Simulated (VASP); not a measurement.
# GaMoS2N (an interface model) in VASP: single point with PBEsol

Aim: the single point of GaMoS2N (an interface model) with PBEsol.

All numbers are computed with VASP 6.6.1; they aren't measurements. Logs are shortened: lines on timing, memory, paths and dates and some standing lists are left out, and cuts for length are marked.

## (1) The cell of the first run

The cell holds layers of an interface, 5 atoms: a = 3.162 Å, b = 3.162 Å, c = 21.720 Å, α = 90.00°, β = 90.00°, γ = 120.00°.

## (2) Single point, PBEsol

Contents of INCAR:

```
SYSTEM = GaMoS2N
PREC = Accurate
ENCUT = 520
EDIFF = 1E-6
ISMEAR = 0
SIGMA = 0.04
LREAL = .FALSE.
LASPH = .TRUE.
NELM = 120
ALGO = Normal
ISIF = 2
LWAVE = .FALSE.
LCHARG = .FALSE.
LDIPOL = .TRUE.
IDIPOL = 3
DIPOL = 0.5 0.5 0.512
GGA = PS
NBANDS = 30
GGA_COMPAT = .FALSE.
NELMDL = -8
```

Contents of KPOINTS:

```
regular mesh
0
G
  12 12 1
  0 0 0
```

Contents of POSCAR:

```
GaMoS2N
1.0
    3.1615039621      0.0000000000      0.0000000000
   -1.5807519811      2.7379427454      0.0000000000
    0.0000000000      0.0000000000     21.7200000000
S Mo Ga N
2 1 1 1
Direct
    0.6666666667      0.3333333333      0.3537646413
    0.6666666667      0.3333333333      0.4966848406
    0.3333333333      0.6666666667      0.4252071393
    0.3333333333      0.6666666667      0.6419967562
    0.0000000000      0.0000000000      0.6431201032
```

Potentials or basis: VASP PAW PBE potentials, release 64 (S, Mo_sv, Ga_d, N).

On the command line:

```bash
> cat potpaw_PBE.64/S/POTCAR potpaw_PBE.64/Mo_sv/POTCAR potpaw_PBE.64/Ga_d/POTCAR potpaw_PBE.64/N/POTCAR > POTCAR
> mpirun -np 1 vasp_std > vasp.out
```

OUTCAR:

```text
SYSTEM = GaMoS2N
   PREC = Accurate
   ENCUT = 520
   EDIFF = 1E-6
   ISMEAR = 0
   LREAL = .FALSE.
   LASPH = .TRUE.
   NELM = 120
   ISIF = 2
   GGA = PS
   NELMDL = -8

 ion  position               nearest neighbor table
   1  0.667  0.333  0.354-   3 2.40   3 2.40   3 2.40
   2  0.667  0.333  0.497-   3 2.40   3 2.40   3 2.40
   3  0.333  0.667  0.425-   1 2.40   1 2.40   1 2.40   2 2.40   2 2.40   2 2.40
   4  0.333  0.667  0.642-   5 1.83   5 1.83   5 1.83
   5  0.000  0.000  0.643-   4 1.83   4 1.83   4 1.83

  LATTYP: Found a hexagonal cell.
 ALAT       =     3.1615039621
 C/A-ratio  =     6.8701479613

  Lattice vectors:

 A1 = (   3.1615039621,   0.0000000000,   0.0000000000)
 A2 = (  -1.5807519811,   2.7379427454,   0.0000000000)
 A3 = (   0.0000000000,   0.0000000000,  21.7200000000)

Analysis of symmetry for initial positions (statically):
=====================================================================
 Subroutine PRICEL returns:
 Original cell was already a primitive cell.

 Routine SETGRP: Setting up the symmetry group for a
 hexagonal supercell.

 Subroutine GETGRP returns: Found  6 space group operations
 (whereof  6 operations were pure point group operations)
 out of a pool of 24 trial point group operations.

The static configuration has the point symmetry C_3v.

Analysis of symmetry for dynamics (positions and initial velocities):
=====================================================================
 Subroutine PRICEL returns:
 Original cell was already a primitive cell.

 Routine SETGRP: Setting up the symmetry group for a
 hexagonal supercell.

 Subroutine GETGRP returns: Found  6 space group operations
 (whereof  6 operations were pure point group operations)
 out of a pool of 24 trial point group operations.

The dynamic configuration has the point symmetry C_3v.

 Subroutine INISYM returns: Found  6 space group operations
 (whereof  6 operations are pure point group operations),
 and found     1 'primitive' translations

----------------------------------------------------------------------------------------

                                     Primitive cell

  volume of cell :     188.0087

  direct lattice vectors                    reciprocal lattice vectors
     3.161503962  0.000000000  0.000000000     0.316305155  0.182618866  0.000000000
    -1.580751981  2.737942745  0.000000000     0.000000000  0.365237732  0.000000000
     0.000000000  0.000000000 21.720000000     0.000000000  0.000000000  0.046040516

  length of vectors
     3.161503962  3.161503962 21.720000000     0.365237732  0.365237732  0.046040516

  position of ions in fractional coordinates (direct lattice)
     0.666666667  0.333333333  0.353764641
     0.666666667  0.333333333  0.496684841
     0.333333333  0.666666667  0.425207139
     0.333333333  0.666666667  0.641996756
     0.000000000  0.000000000  0.643120103

  ion indices of the primitive-cell ions
   primitive index   ion index
                 1           1
                 2           2
                 3           3
                 4           4
                 5           5

----------------------------------------------------------------------------------------

 KPOINTS: regular mesh

Automatic generation of k-mesh.
 Grid dimensions read from file:
 generate k-points for:   12   12    1

 Generating k-lattice:

  Cartesian coordinates                     Fractional coordinates (reciprocal lattice)
     0.026358763  0.015218239  0.000000000     0.083333333 -0.000000000  0.000000000
     0.000000000  0.030436478  0.000000000     0.000000000  0.083333333  0.000000000
     0.000000000  0.000000000  0.046040516     0.000000000  0.000000000  1.000000000

  Length of vectors
     0.030436478  0.030436478  0.046040516

  Shift w.r.t. Gamma in fractional coordinates (k-lattice)
     0.000000000  0.000000000  0.000000000

 Subroutine IBZKPT returns following result:
 ===========================================

 Found     19 irreducible k-points:

 Following reciprocal coordinates:
            Coordinates               Weight
  0.000000  0.000000  0.000000      1.000000
  0.083333 -0.000000  0.000000      6.000000
  0.166667 -0.000000  0.000000      6.000000
  0.250000  0.000000  0.000000      6.000000
  0.333333 -0.000000  0.000000      6.000000
  0.416667 -0.000000  0.000000      6.000000
[... 11 lines left out ...]
  0.333333  0.250000  0.000000     12.000000
  0.333333  0.333333  0.000000      2.000000
   k-points           NKPTS =     19   k-points in BZ     NKDIM =     19   number of bands    NBANDS=     30
   number of dos      NEDOS =    301   number of ions     NIONS =      5
   total plane-waves  NPLWV =  93312
   dimension x,y,z NGX =    24 NGY =   24 NGZ =  162
   dimension x,y,z NGXF=    48 NGYF=   48 NGZF=  324
   ions per type =               2   1   1   1
   NGX,Y,Z   is equivalent  to a cutoff of  12.62, 12.62, 12.40 a.u.
   NGXF,Y,Z  is equivalent  to a cutoff of  25.24, 25.24, 24.80 a.u.
 SYSTEM =  GaMoS2N
   PREC   = accura    normal or accurate (medium, high low for compatibility)
   ISTART =      0    job   : 0-new  1-cont  2-samecut
   ICHARG =      2    charge: 1-file 2-atom 10-const
   ISPIN  =      1    spin polarized calculation?
   LNONCOLLINEAR =      F non collinear calculations
   LSORBIT =      F    spin-orbit coupling
   LASPH  =      T    aspherical Exc in radial PAW
   ENCUT  =  520.0 eV  38.22 Ry    6.18 a.u.   5.88  5.88 40.38*2*pi/ulx,y,z
   NELM   =    120;   NELMIN=  2; NELMDL= -8     # of ELM steps
   EDIFF  = 0.1E-05   stopping-criterion for ELM
   LREAL  =      F    real-space projection
   EDIFFG = 0.1E-04   stopping-criterion for IOM
   NSW    =      0    number of steps for IOM
   IBRION =     -1    ionic relax: 0-MD 1-quasi-New 2-CG
   NFREE  =      0    steps in history (QN), initial steepest desc. (CG)
   ISIF   =      2    stress and relaxation
   ISYM   =      2    0-nonsym 1-usesym 2-fastsym
   POTIM  = 0.5000    time-step for ionic-motion
   TEBEG  =    0.0;   TEEND  =   0.0 temperature during run
   PSTRESS=    0.0 pullay stress
   NELECT =      44.0000    total number of electrons
   NUPDOWN=      -1.0000    fix difference up-down
   EMIN   =  10.00;   EMAX   =-10.00  energy-range for DOS
   EFERMI =   0.00;   METHOD = LEGACY
   ISMEAR =     0;   SIGMA  =   0.04  broadening in eV -4-tet -1-fermi 0-gaus
   EFERMI_NEDOS =   21; number of points for ismear=-14 and -15
   IALGO  =     38    algorithm
   IMIX   =      4    mixing-type and parameters
     AMIX     =   0.40;   BMIX     =  1.00
     AMIX_MAG =   1.60;   BMIX_MAG =  1.00
  volume/ion in A,a.u.               =      37.60       253.75
  Fermi-wavevector in a.u.,A,eV,Ry     =   1.008865  1.906479 13.848128  1.017809
  Thomas-Fermi vector in A             =   2.141758
   LORBIT       =      0    0 simple, 1 ext, 2 COOP (PROOUT), +10 PAW based schemes
   GGA     = PS    functional components
   LHFCALC =     F    Hartree Fock is set to
   AEXX    =    0.0000 exact exchange contribution
   IVDW    =     0    specifies the selected vdW correction
   LEPSILON=     F    determine dielectric tensor
   LRPA    =     F    only Hartree local field effects (RPA)
 non-spin polarized calculation
 Gauss-broadening in eV      SIGMA  =   0.04
  energy-cutoff  :      520.00
  volume of cell :      188.01
 maximum number of plane-waves:      5087
 NGX is ok and might be reduce to    24
   NGX = 11   NGY = 11   NGZ = 81

 dipolmoment           0.000000      0.000000      0.002006 electrons x Angstroem

 number of electron      44.0000005 magnetization

 dipolmoment           0.000000      0.000000     -0.009289 electrons x Angstroem

 Free energy of the ion-electron system (eV)
  ---------------------------------------------------
  ext. energy  EPLUGINS =         0.00000000
  ---------------------------------------------------
  free energy    TOTEN  =       -35.72386448 eV

  energy without entropy =      -35.72386448  energy(sigma->0) =      -35.72386448

 E-fermi :  -0.4368     XC(G=0):  -5.1543

 val. band max:       -0.7178841860   @ k =   0.3333   0.3333   0.0000
 cond. band min:       0.6994984213   @ k =   0.3333   0.3333   0.0000
 fundamental gap:      1.4173826074
 Fermi energy:        -0.4368490809

 k-point     1 :       0.0000    0.0000    0.0000
  band No.  band energies     occupation
      1     -61.7350      2.00000
      2     -35.9338      2.00000
      3     -35.6955      2.00000
      4     -35.6955      2.00000
      5     -16.1618      2.00000
      6     -15.2022      2.00000
[... 22 lines left out ...]
     29       4.5921      0.00000
     30       5.2450      0.00000

 k-point     2 :       0.0833   -0.0000    0.0000
  band No.  band energies     occupation
      1     -61.7323      2.00000
      2     -35.9283      2.00000
      3     -35.7235      2.00000
      4     -35.7018      2.00000
      5     -16.1015      2.00000
      6     -15.0958      2.00000
[... 22 lines left out ...]
     29       4.7599      0.00000
     30       5.6524      0.00000

 k-point     3 :       0.1667   -0.0000    0.0000
  band No.  band energies     occupation
      1     -61.7246      2.00000
      2     -35.9133      2.00000
      3     -35.7993      2.00000
      4     -35.7191      2.00000
      5     -15.9404      2.00000
      6     -14.7928      2.00000
[... 22 lines left out ...]
     29       5.1534      0.00000
     30       5.9833      0.00000

 k-point     4 :       0.2500    0.0000    0.0000
  band No.  band energies     occupation
      1     -61.7142      2.00000
      2     -35.9015      2.00000
      3     -35.8927      2.00000
      4     -35.7425      2.00000
      5     -15.7347      2.00000
      6     -14.3437      2.00000
[... 22 lines left out ...]
     29       5.7394      0.00000
     30       6.3310      0.00000

 k-point     5 :       0.3333   -0.0000    0.0000
  band No.  band energies     occupation
      1     -61.7038      2.00000
      2     -36.0020      2.00000
      3     -35.8719      2.00000
      4     -35.7659      2.00000
      5     -15.5566      2.00000
      6     -13.9320      2.00000
[... 22 lines left out ...]
     29       6.3975      0.00000
     30       6.7292      0.00000
[... 361 lines left out ...]
     29       6.2415      0.00000
     30       8.0343      0.00000

 k-point    17 :       0.2500    0.2500    0.0000
  band No.  band energies     occupation
      1     -61.6933      2.00000
      2     -36.0267      2.00000
      3     -35.8666      2.00000
      4     -35.8512      2.00000
      5     -15.3885      2.00000
      6     -13.9399      2.00000
[... 22 lines left out ...]
     29       6.8022      0.00000
     30       7.4644      0.00000

 k-point    18 :       0.3333    0.2500    0.0000
  band No.  band energies     occupation
      1     -61.6895      2.00000
      2     -36.0318      2.00000
      3     -35.9070      2.00000
      4     -35.8436      2.00000
      5     -15.3362      2.00000
      6     -13.9238      2.00000
[... 22 lines left out ...]
     29       6.6819      0.00000
     30       7.5004      0.00000

 k-point    19 :       0.3333    0.3333    0.0000
  band No.  band energies     occupation
      1     -61.6881      2.00000
      2     -36.0018      2.00000
      3     -35.9540      2.00000
      4     -35.8408      2.00000
      5     -15.3142      2.00000
      6     -13.9247      2.00000
[... 22 lines left out ...]
     29       6.5420      0.00000
     30       7.4106      0.00000

------------------------ aborting loop because EDIFF is reached ----------------------------------------

 vacuum level on the upper side and lower side of the slab       (xc-potential included)        -0.108         0.073

  FORCE on cell =-STRESS in cart. coord.  units (eV):
  Direction    XX          YY          ZZ          XY          YZ          ZX
  --------------------------------------------------------------------------------------
  -------------------------------------------------------------------------------------
  Total        0.1744071      0.1744071     -0.0276848     -0.0000000      0.0000000      0.0000000
  in kB        1.4862674      1.4862674     -0.2359251     -0.0000000      0.0000000      0.0000000
  external PRESSURE =       0.9122032 kB  Pullay stress =       0.0000000 kB

 VOLUME and BASIS-vectors are now :
 -----------------------------------------------------------------------------
  energy-cutoff  :      520.00
  volume of cell :      188.01
      direct lattice vectors                 reciprocal lattice vectors
     3.161503962  0.000000000  0.000000000     0.316305155  0.182618866  0.000000000
    -1.580751981  2.737942745  0.000000000     0.000000000  0.365237732  0.000000000
     0.000000000  0.000000000 21.720000000     0.000000000  0.000000000  0.046040516

 POSITION                                       TOTAL-FORCE (eV/Angst)
 -----------------------------------------------------------------------------------
      1.58075      0.91265      7.68377        -0.000000      0.000000      0.000004
      1.58075      0.91265     10.78799        -0.000000      0.000000     -0.000773
     -0.00000      1.82530      9.23550        -0.000000      0.000000     -0.001353
     -0.00000      1.82530     13.94417        -0.000000      0.000000      0.005059
      0.00000      0.00000     13.96857         0.000000     -0.000000     -0.002936
 -----------------------------------------------------------------------------------
    total drift:                               -0.000005      0.000004      0.000035

  FREE ENERGIE OF THE ION-ELECTRON SYSTEM (eV)
  ---------------------------------------------------
  free  energy   TOTEN  =       -35.7238644794 eV

  energy  without entropy=      -35.7238644794  energy(sigma->0) =      -35.72386448

 vacuum level on the upper side and lower side of the slab         4.743         4.935
```

It took 3.2 min on 1 thread of Intel Xeon (Emerald Rapids), shared host; peak memory 0.37 GiB.

What came out:

```
Free energy            : -35.7239 eV
Largest force          : 0.005 eV/Å
Band gap on the k mesh : 1.42 eV
```

Forces on the atoms (eV/Å):
```
S    0.000  0.000  0.000
S    0.000  0.000 -0.001
Mo   0.000  0.000 -0.001
Ga   0.000  0.000  0.005
N    0.000  0.000 -0.003
```

Levels at points of the mesh, in eV from the valence-band top:
```
           k point  band 18  band 19  band 20  band 21  band 22  band 23  band 24  band 25  band 26  band 27
(0.00, 0.00, 0.00)    -1.82    -1.71    -0.24    -0.20    -0.20     2.53     2.53     2.82     2.82     2.89
(0.50, 0.00, 0.00)    -2.25    -2.12    -1.25    -0.99    -0.35     2.03     2.55     3.40     4.13     4.88
```

Caveat: the PAW data sets were made with another functional, which shifts forces and pressure a little.
